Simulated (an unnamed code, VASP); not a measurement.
# One calculation of LiF, two programs

```xyz
8
Lattice="5.2124 0.0012 0.0000 0.0012 5.2126 0.0000 0.0000 0.0000 23.8000" Properties=species:S:1:pos:R:3 pbc="T T T"
Li    1.3034    1.3035    7.0010
Li    1.3040    3.9098    6.9989
Li    3.9096    1.3041    6.9990
Li    3.9103    3.9104    7.0011
F     0.0000    0.0000    7.4566
F     0.0006    2.6064    6.5435
F     2.6063    0.0006    6.5437
F     2.6068    2.6070    7.4564
```

Change from the starting cell: cell x4, atoms moved at random (sigma 0.1 Å) and cell strained at random (1.5 %), then relaxed without symmetry.

Alike in both runs: functional PBE; k mesh 4 × 4 × 1; occupations gaussian, width 0.1 eV; no spin polarisation.

The unnamed code relaxed the structure, and its values are those at the end. VASP's run is a single point on that final structure, the one shown.

```csv
,VASP,unnamed code
version,VASP 6.6.1,unnamed code
potentials or method,"VASP PAW PBE potentials, release 64 (Li_sv, F)","scalar-relativistic, plane waves, PAW"
plane-wave cutoff (eV),520,420
valence electrons in the cell,40,40
```

```csv
,VASP,unnamed code,unnamed code less VASP
gap on the k mesh at the Fermi level (eV),7.01,7.01,+0.001
least direct gap on the mesh (eV),7.06,7.06,0.000
```

With one functional, cell and mesh, what is left measures potentials, basis and numerics.

Noted on VASP's run: the cutoff is under 1.25 times that of the potentials, so the pressure is a little rough.

Run times:

|  | unnamed code | VASP |
| --- | --- | --- |
| wall time | 153 s | not given |
| run on | 1 thread | 1 core |
| processor | Arm Neoverse V2 | Intel Xeon Platinum 8259CL (Skylake/Cascade Lake) |
| launch command | `dft run input.yaml --threads 1 --pin off --max-ram 2048MiB --backend cpu --events-out ev --progress --plain --runs-dir out` | `mpirun -np 1 vasp_std > vasp.out` |

Each run was timed once on a shared host, so it is rough. The unnamed code's time covers its whole relaxation, of 9 steps. The unnamed code was a development build.
